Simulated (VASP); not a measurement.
# SiO2 in VASP: single point with PBE

Aim: the single point of SiO2 with PBE.

Program: VASP 6.6.1. These are calculated values, not measurements. Logs are shortened: lines on timing, memory, paths and dates and some standing lists are left out, and cuts for length are marked.

### Step 1. The cell of the first run

The cell holds a slab with vacuum, 18 atoms: a = 4.231 Å, b = 4.231 Å, c = 29.011 Å, α = 90.00°, β = 90.00°, γ = 90.00°.

### Step 2. Single point, PBE

The input, INCAR:

```
SYSTEM = SiO2
PREC = Accurate ; ENCUT = 520
EDIFF = 1E-6 ; ISMEAR = 0
SIGMA = 0.03 ; LREAL = .FALSE.
LASPH = .TRUE. ; NELM = 120
ALGO = Normal ; ISIF = 2
LWAVE = .FALSE. ; LCHARG = .FALSE.
LDIPOL = .TRUE. ; IDIPOL = 3
DIPOL = 0.5 0.5 0.500 ; GGA = PE
NBANDS = 63 ; GGA_COMPAT = .FALSE.
NELMDL = -8
```

The input, KPOINTS:

```
Automatic mesh
0
G
  6 6 1
  0 0 0
```

The input, POSCAR:

```
SiO2
1.0
    4.2309470343      0.0000000000      0.0000000000
    0.0000000000      4.2309470343      0.0000000000
    0.0000000000      0.0000000000     29.0106038708
Si O
6 12
Direct
    0.0000000000      0.0000000000      0.3926433108
    0.5000000000      0.5000000000      0.4219420149
    0.0000000000      0.0000000000      0.4814853104
    0.5000000000      0.5000000000      0.5185146741
    0.0000000000      0.0000000000      0.5780579730
    0.5000000000      0.5000000000      0.6073566887
    0.7273294818      0.7273294818      0.3791717004
    0.2726705182      0.2726705182      0.3791717004
    0.7950670450      0.2049329550      0.4315713588
    0.2049329550      0.7950670450      0.4315713588
    0.6977502004      0.6977502004      0.4751482535
    0.3022497996      0.3022497996      0.4751482535
    0.8022498261      0.1977501739      0.5248517150
    0.1977501739      0.8022498261      0.5248517150
    0.7049329385      0.7049329385      0.5684286074
    0.2950670615      0.2950670615      0.5684286074
    0.7726706271      0.2273293729      0.6208282996
    0.2273293729      0.7726706271      0.6208282996
```

Potentials or basis: VASP PAW PBE potentials, release 64 (Si, O).

Launch:

```
cat potpaw_PBE.64/Si/POTCAR potpaw_PBE.64/O/POTCAR > POTCAR
mpirun -np 1 vasp_std > vasp.out
```

OUTCAR:

```text
SYSTEM = SiO2
   PREC = Accurate
   ENCUT = 520
   EDIFF = 1E-6
   ISMEAR = 0
   LREAL = .FALSE.
   LASPH = .TRUE.
   NELM = 120
   ISIF = 2
   GGA = PE
   NELMDL = -8

 ion  position               nearest neighbor table
   1  0.000  0.000  0.393-   9 1.67  10 1.67   7 1.68   8 1.68   3 2.58   2 3.11   2 3.11   2 3.11
                             2 3.11
   2  0.500  0.500  0.422-   9 1.79  10 1.79   7 1.84   8 1.84  11 1.94  12 1.94   4 2.80   1 3.11
                             1 3.11   1 3.11   1 3.11
   3  0.000  0.000  0.481-  13 1.73  14 1.73  11 1.82  12 1.82   9 1.90  10 1.90   1 2.58   5 2.80

   4  0.500  0.500  0.519-  11 1.73  12 1.73  13 1.82  14 1.82  15 1.90  16 1.90   6 2.58   2 2.80

   5  0.000  0.000  0.578-  15 1.79  16 1.79  17 1.84  18 1.84  13 1.94  14 1.94   3 2.80   6 3.11
                             6 3.11   6 3.11   6 3.11
   6  0.500  0.500  0.607-  15 1.67  16 1.67  17 1.68  18 1.68   4 2.58   5 3.11   5 3.11   5 3.11
                             5 3.11
   7  0.727  0.727  0.379-   1 1.68   2 1.84
   8  0.273  0.273  0.379-   1 1.68   2 1.84
   9  0.795  0.205  0.432-   1 1.67   2 1.79   3 1.90
  10  0.205  0.795  0.432-   1 1.67   2 1.79   3 1.90
  11  0.698  0.698  0.475-   4 1.73   3 1.82   2 1.94
  12  0.302  0.302  0.475-   4 1.73   3 1.82   2 1.94
  13  0.802  0.198  0.525-   3 1.73   4 1.82   5 1.94
  14  0.198  0.802  0.525-   3 1.73   4 1.82   5 1.94
  15  0.705  0.705  0.568-   6 1.67   5 1.79   4 1.90
  16  0.295  0.295  0.568-   6 1.67   5 1.79   4 1.90
  17  0.773  0.227  0.621-   6 1.68   5 1.84
  18  0.227  0.773  0.621-   6 1.68   5 1.84

  LATTYP: Found a simple tetragonal cell.
 ALAT       =     4.2309470343
 C/A-ratio  =     6.8567636597

  Lattice vectors:

 A1 = (   4.2309470343,   0.0000000000,   0.0000000000)
 A2 = (   0.0000000000,   4.2309470343,   0.0000000000)
 A3 = (   0.0000000000,   0.0000000000,  29.0106038708)

Analysis of symmetry for initial positions (statically):
=====================================================================
 Subroutine PRICEL returns:
 Original cell was already a primitive cell.

 Routine SETGRP: Setting up the symmetry group for a
 simple tetragonal supercell.

 Subroutine GETGRP returns: Found  8 space group operations
 (whereof  4 operations were pure point group operations)
 out of a pool of 16 trial point group operations.

The static configuration has the point symmetry C_2v.
 The point group associated with its full space group is D_2d.

Analysis of symmetry for dynamics (positions and initial velocities):
=====================================================================
 Subroutine PRICEL returns:
 Original cell was already a primitive cell.

 Routine SETGRP: Setting up the symmetry group for a
 simple tetragonal supercell.

 Subroutine GETGRP returns: Found  8 space group operations
 (whereof  4 operations were pure point group operations)
 out of a pool of 16 trial point group operations.

The dynamic configuration has the point symmetry C_2v.
 The point group associated with its full space group is D_2d.

 Subroutine INISYM returns: Found  8 space group operations
 (whereof  4 operations are pure point group operations),
 and found     1 'primitive' translations

----------------------------------------------------------------------------------------

                                     Primitive cell

  volume of cell :     519.3163

  direct lattice vectors                    reciprocal lattice vectors
     4.230947034  0.000000000  0.000000000     0.236353703  0.000000000  0.000000000
     0.000000000  4.230947034  0.000000000     0.000000000  0.236353703  0.000000000
     0.000000000  0.000000000 29.010603871     0.000000000  0.000000000  0.034470155

  length of vectors
     4.230947034  4.230947034 29.010603871     0.236353703  0.236353703  0.034470155

  position of ions in fractional coordinates (direct lattice)
     0.000000000  0.000000000  0.392643311
     0.500000000  0.500000000  0.421942015
     0.000000000  0.000000000  0.481485310
     0.500000000  0.500000000  0.518514674
     0.000000000  0.000000000  0.578057973
     0.500000000  0.500000000  0.607356689
[... 10 lines left out ...]
     0.772670627  0.227329373  0.620828300
     0.227329373  0.772670627  0.620828300

  ion indices of the primitive-cell ions
   primitive index   ion index
                 1           1
                 2           2
                 3           3
                 4           4
                 5           5
                 6           6
[... 10 lines left out ...]
                17          17
                18          18

----------------------------------------------------------------------------------------

 KPOINTS: Automatic mesh

Automatic generation of k-mesh.
 Grid dimensions read from file:
 generate k-points for:    6    6    1

 Generating k-lattice:

  Cartesian coordinates                     Fractional coordinates (reciprocal lattice)
     0.039392284  0.000000000  0.000000000     0.166666667  0.000000000  0.000000000
     0.000000000  0.039392284  0.000000000     0.000000000  0.166666667  0.000000000
     0.000000000  0.000000000  0.034470155     0.000000000  0.000000000  1.000000000

  Length of vectors
     0.039392284  0.039392284  0.034470155

  Shift w.r.t. Gamma in fractional coordinates (k-lattice)
     0.000000000  0.000000000  0.000000000

 Subroutine IBZKPT returns following result:
 ===========================================

 Found     10 irreducible k-points:

 Following reciprocal coordinates:
            Coordinates               Weight
  0.000000  0.000000  0.000000      1.000000
  0.166667  0.000000  0.000000      4.000000
  0.333333  0.000000  0.000000      4.000000
  0.500000  0.000000  0.000000      2.000000
  0.166667  0.166667  0.000000      4.000000
  0.333333  0.166667  0.000000      8.000000
  0.500000  0.166667  0.000000      4.000000
  0.333333  0.333333  0.000000      4.000000
  0.500000  0.333333  0.000000      4.000000
  0.500000  0.500000  0.000000      1.000000
   k-points           NKPTS =     10   k-points in BZ     NKDIM =     10   number of bands    NBANDS=     63
   number of dos      NEDOS =    301   number of ions     NIONS =     18
   total plane-waves  NPLWV = 221184
   dimension x,y,z NGX =    32 NGY =   32 NGZ =  216
   dimension x,y,z NGXF=    64 NGYF=   64 NGZF=  432
   ions per type =               6  12
   NGX,Y,Z   is equivalent  to a cutoff of  12.57, 12.57, 12.38 a.u.
   NGXF,Y,Z  is equivalent  to a cutoff of  25.15, 25.15, 24.76 a.u.
 SYSTEM =  SiO2
   PREC   = accura    normal or accurate (medium, high low for compatibility)
   ISTART =      0    job   : 0-new  1-cont  2-samecut
   ICHARG =      2    charge: 1-file 2-atom 10-const
   ISPIN  =      1    spin polarized calculation?
   LNONCOLLINEAR =      F non collinear calculations
   LSORBIT =      F    spin-orbit coupling
   LASPH  =      T    aspherical Exc in radial PAW
   ENCUT  =  520.0 eV  38.22 Ry    6.18 a.u.   7.87  7.87 53.94*2*pi/ulx,y,z
   NELM   =    120;   NELMIN=  2; NELMDL= -8     # of ELM steps
   EDIFF  = 0.1E-05   stopping-criterion for ELM
   LREAL  =      F    real-space projection
   EDIFFG = 0.1E-04   stopping-criterion for IOM
   NSW    =      0    number of steps for IOM
   IBRION =     -1    ionic relax: 0-MD 1-quasi-New 2-CG
   NFREE  =      0    steps in history (QN), initial steepest desc. (CG)
   ISIF   =      2    stress and relaxation
   ISYM   =      2    0-nonsym 1-usesym 2-fastsym
   POTIM  = 0.5000    time-step for ionic-motion
   TEBEG  =    0.0;   TEEND  =   0.0 temperature during run
   PSTRESS=    0.0 pullay stress
   NELECT =      96.0000    total number of electrons
   NUPDOWN=      -1.0000    fix difference up-down
   EMIN   =  10.00;   EMAX   =-10.00  energy-range for DOS
   EFERMI =   0.00;   METHOD = LEGACY
   ISMEAR =     0;   SIGMA  =   0.03  broadening in eV -4-tet -1-fermi 0-gaus
   EFERMI_NEDOS =   21; number of points for ismear=-14 and -15
   IALGO  =     38    algorithm
   IMIX   =      4    mixing-type and parameters
     AMIX     =   0.40;   BMIX     =  1.00
     AMIX_MAG =   1.60;   BMIX_MAG =  1.00
  volume/ion in A,a.u.               =      28.85       194.70
  Fermi-wavevector in a.u.,A,eV,Ry     =   0.932584  1.762328 11.833161  0.869713
  Thomas-Fermi vector in A             =   2.059197
   LORBIT       =      0    0 simple, 1 ext, 2 COOP (PROOUT), +10 PAW based schemes
   GGA     = PE    functional components
   LHFCALC =     F    Hartree Fock is set to
   AEXX    =    0.0000 exact exchange contribution
   IVDW    =     0    specifies the selected vdW correction
   LEPSILON=     F    determine dielectric tensor
   LRPA    =     F    only Hartree local field effects (RPA)
 non-spin polarized calculation
 Gauss-broadening in eV      SIGMA  =   0.03
  energy-cutoff  :      520.00
  volume of cell :      519.32
 maximum number of plane-waves:     14036
 NGX is ok and might be reduce to    32
   NGX = 15   NGY = 15   NGZ =107

 number of electron      96.0000017 magnetization

 dipolmoment           0.000000      0.000000      0.000024 electrons x Angstroem

 Free energy of the ion-electron system (eV)
  ---------------------------------------------------
  ext. energy  EPLUGINS =         0.00000000
  ---------------------------------------------------
  free energy    TOTEN  =      -133.43724995 eV

  energy without entropy =     -133.43724995  energy(sigma->0) =     -133.43724995

 E-fermi :  -2.6316     XC(G=0):  -3.9667

 val. band max:       -2.7759944675   @ k =   0.0000   0.0000   0.0000
 cond. band min:      -0.3511745402   @ k =   0.0000   0.0000   0.0000
 fundamental gap:      2.4248199274
 Fermi energy:        -2.6316407909

 k-point     1 :       0.0000    0.0000    0.0000
  band No.  band energies     occupation
      1     -24.4854      2.00000
      2     -23.8371      2.00000
      3     -22.3028      2.00000
      4     -21.7261      2.00000
      5     -21.7260      2.00000
      6     -21.0076      2.00000
[... 52 lines left out ...]
     59       5.2217      0.00000
     60       5.5358      0.00000

 k-point     2 :       0.1667    0.0000    0.0000
  band No.  band energies     occupation
      1     -24.3556      2.00000
      2     -23.7326      2.00000
      3     -22.2825      2.00000
      4     -21.9500      2.00000
      5     -21.7539      2.00000
      6     -21.1556      2.00000
[... 52 lines left out ...]
     59       5.2886      0.00000
     60       5.6986      0.00000

 k-point     3 :       0.3333    0.0000    0.0000
  band No.  band energies     occupation
      1     -23.9853      2.00000
      2     -23.4644      2.00000
      3     -22.5240      2.00000
      4     -22.4144      2.00000
      5     -21.7237      2.00000
      6     -21.3047      2.00000
[... 377 lines left out ...]
      6     -21.7113      2.00000
[... 52 lines left out ...]
     59       6.7922      0.00000
     60       6.7924      0.00000

 k-point    10 :       0.5000    0.5000    0.0000
  band No.  band energies     occupation
      1     -23.1298      2.00000
      2     -23.1296      2.00000
      3     -22.1666      2.00000
      4     -22.1666      2.00000
      5     -22.0010      2.00000
      6     -22.0008      2.00000
[... 52 lines left out ...]
     59       7.0009      0.00000
     60       7.0011      0.00000
 [bands above 60 left out]

------------------------ aborting loop because EDIFF is reached ----------------------------------------

 vacuum level on the upper side and lower side of the slab       (xc-potential included)        -0.087        -0.087

  FORCE on cell =-STRESS in cart. coord.  units (eV):
  Direction    XX          YY          ZZ          XY          YZ          ZX
  --------------------------------------------------------------------------------------
  -------------------------------------------------------------------------------------
  Total      -12.3059155    -12.3059155      0.3180428     -0.0000000      0.0000000      0.0000000
  in kB      -37.9658007    -37.9658007      0.9812150     -0.0000000      0.0000000      0.0000000
  external PRESSURE =     -24.9834621 kB  Pullay stress =       0.0000000 kB

 VOLUME and BASIS-vectors are now :
 -----------------------------------------------------------------------------
  energy-cutoff  :      520.00
  volume of cell :      519.32
      direct lattice vectors                 reciprocal lattice vectors
     4.230947034  0.000000000  0.000000000     0.236353703  0.000000000  0.000000000
     0.000000000  4.230947034  0.000000000     0.000000000  0.236353703  0.000000000
     0.000000000  0.000000000 29.010603871     0.000000000  0.000000000  0.034470155

 POSITION                                       TOTAL-FORCE (eV/Angst)
 -----------------------------------------------------------------------------------
      0.00000      0.00000     11.39082        -0.000000      0.000000     -0.056926
      2.11547      2.11547     12.24079        -0.000000      0.000000      0.001915
      0.00000      0.00000     13.96818        -0.000000      0.000000     -0.038640
      2.11547      2.11547     15.04242        -0.000000      0.000000      0.038640
      0.00000      0.00000     16.76981        -0.000000      0.000000     -0.001915
      2.11547      2.11547     17.61978        -0.000000      0.000000      0.056926
[... 10 lines left out ...]
      3.26913      0.96182     18.01060         0.020670     -0.020670      0.019759
      0.96182      3.26913     18.01060        -0.020670      0.020670      0.019759
 -----------------------------------------------------------------------------------
    total drift:                               -0.000000     -0.000000      0.007187

  FREE ENERGIE OF THE ION-ELECTRON SYSTEM (eV)
  ---------------------------------------------------
  free  energy   TOTEN  =      -133.4372499523 eV

  energy  without entropy=     -133.4372499523  energy(sigma->0) =     -133.43724995

 vacuum level on the upper side and lower side of the slab         3.940         3.940
```

Wall time 18 min (1 thread of Intel Xeon 8259CL, shared host); peak memory 0.61 GiB.

Results:

```yaml
Free_energy: -133.4372 eV
Largest_force: 0.057 eV/Å
Band_gap_on_the_k_mesh: 2.42 eV
```

Forces on the atoms (eV/Å):
```
Si   0.000  0.000 -0.057
Si   0.000  0.000  0.002
Si   0.000  0.000 -0.039
Si   0.000  0.000  0.039
Si   0.000  0.000 -0.002
Si   0.000  0.000  0.057
O   -0.021 -0.021 -0.020
O    0.021  0.021 -0.020
O   -0.026  0.026  0.011
O    0.026 -0.026  0.011
O    0.018  0.018 -0.018
O   -0.018 -0.018 -0.018
O   -0.018  0.018  0.018
O    0.018 -0.018  0.018
O    0.026  0.026 -0.011
O   -0.026 -0.026 -0.011
O    0.021 -0.021  0.020
O   -0.021  0.021  0.020
```

Levels at points of the mesh, in eV from the valence-band top:
| k point | band 46 | band 47 | band 48 | band 49 | band 50 | band 51 |
| --- | --- | --- | --- | --- | --- | --- |
| (0.00, 0.00, 0.00) | -0.65 | -0.65 | 0.00 | 2.42 | 2.86 | 5.76 |
| (0.50, 0.00, 0.00) | -0.95 | -0.73 | -0.73 | 4.19 | 4.19 | 6.69 |
| (0.50, 0.50, 0.00) | -1.01 | -0.68 | -0.68 | 3.14 | 3.14 | 6.36 |
